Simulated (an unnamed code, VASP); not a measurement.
# One calculation of Zn4SeS3, two programs

Contents of INCAR:

```
SYSTEM = Zn4SeS3
ALGO = Normal
EDIFF = 1E-7
EDIFFG = -0.04
ENCUT = 600
GGA = PE
IBRION = 2
ISIF = 3
ISMEAR = 0
LASPH = .TRUE.
LCHARG = .FALSE.
LREAL = .FALSE.
LWAVE = .FALSE.
NELM = 100
NSW = 90
PREC = Accurate
SIGMA = 0.1
```

KPOINTS

```
k-points
0
G
  4 4 4
  0 0 0
```

Contents of POSCAR:

```
Zn4SeS3
1.0
   -2.7014361800      2.7014361800      5.4028723700
    2.7014361800     -2.7014361800      5.4028723700
    2.7014361800      2.7014361800     -5.4028723700
Zn Se S
4 1 3
Direct
    0.3750000000      0.8750000000      0.0000000000
    0.1250000000      0.1250000000      0.5000000000
    0.8750000000      0.3750000000      0.0000000000
    0.6250000000      0.6250000000      0.5000000000
    0.5000000000      0.5000000000      0.0000000000
    0.7500000000      0.2500000000      0.5000000000
    0.2500000000      0.7500000000      0.5000000000
    0.0000000000      0.0000000000      0.0000000000
```

Input for the unnamed code:

```yaml
crystal:
  lattice:
    - [-2.70143618, 2.70143618, 5.40287237]
    - [2.70143618, -2.70143618, 5.40287237]
    - [2.70143618, 2.70143618, -5.40287237]
  atoms:
    - { symbol: Zn, position: [0.375, 0.875, 0.0] }
    - { symbol: Zn, position: [0.125, 0.125, 0.5] }
    - { symbol: Zn, position: [0.875, 0.375, 0.0] }
    - { symbol: Zn, position: [0.625, 0.625, 0.5] }
    - { symbol: Se, position: [0.5, 0.5, 0.0] }
    - { symbol: S, position: [0.75, 0.25, 0.5] }
    - { symbol: S, position: [0.25, 0.75, 0.5] }
    - { symbol: S, position: [0.0, 0.0, 0.0] }
basis:
  ecutwfc: 420
kpoints:
  mp_grid: { grid: [4, 4, 4] }
hamiltonian:
  xc: pbe
scf:
  occupations: { method: gaussian, width: 0.1 }
  lower_state_search: "off"
output:
  forces: true
  stress: true
  eigenvalues: true
relax:
  adjacent_minimum: "off"
  f_tol: 0.04
  max_steps: 70
  cell: { stress_tol: 0.4 }
```

Alike in both runs: task relaxation of cell and atoms; functional PBE; k mesh 4 × 4 × 4; occupations gaussian, width 0.1 eV; no spin polarisation.

|  | VASP | unnamed code |
| --- | --- | --- |
| version | VASP 6.6.1 | unnamed code |
| potentials or method | VASP PAW PBE potentials, release 64 (Zn, Se, S) | scalar-relativistic, plane waves, PAW |
| plane-wave cutoff (eV) | 600 | 420 |
| valence electrons in the cell | 72 | 82 |

|  | VASP | unnamed code | unnamed code less VASP |
| --- | --- | --- | --- |
| gap on the k mesh at the Fermi level, each at its own relaxed structure (eV) | 1.76 | 1.78 | +0.013 |
| relaxed volume (Å³/atom) | 20.97 | 20.91 | -0.055 |
| relaxed length of the cell vector where the two differ most in proportion (Å) | 6.754 | 6.748 | -0.0063 |

VASP's potentials hold 72 valence electrons a cell and the unnamed code's 82, so a difference there can come from the potentials and not from the codes.

Run times:

- unnamed code: 86 s of wall time on 1 thread of an Intel Xeon at 2.5 GHz (Skylake/Cascade Lake), started by `dft run input.yaml --threads 1 --pin off --max-ram 2560MiB --backend cpu --events-out ev --progress --plain --runs-dir out`.

Each time is that of a single run on a shared host, so it is rough. The unnamed code's time covers its whole relaxation, of 4 steps. The unnamed code was a development build. These times show the scale of the cost.
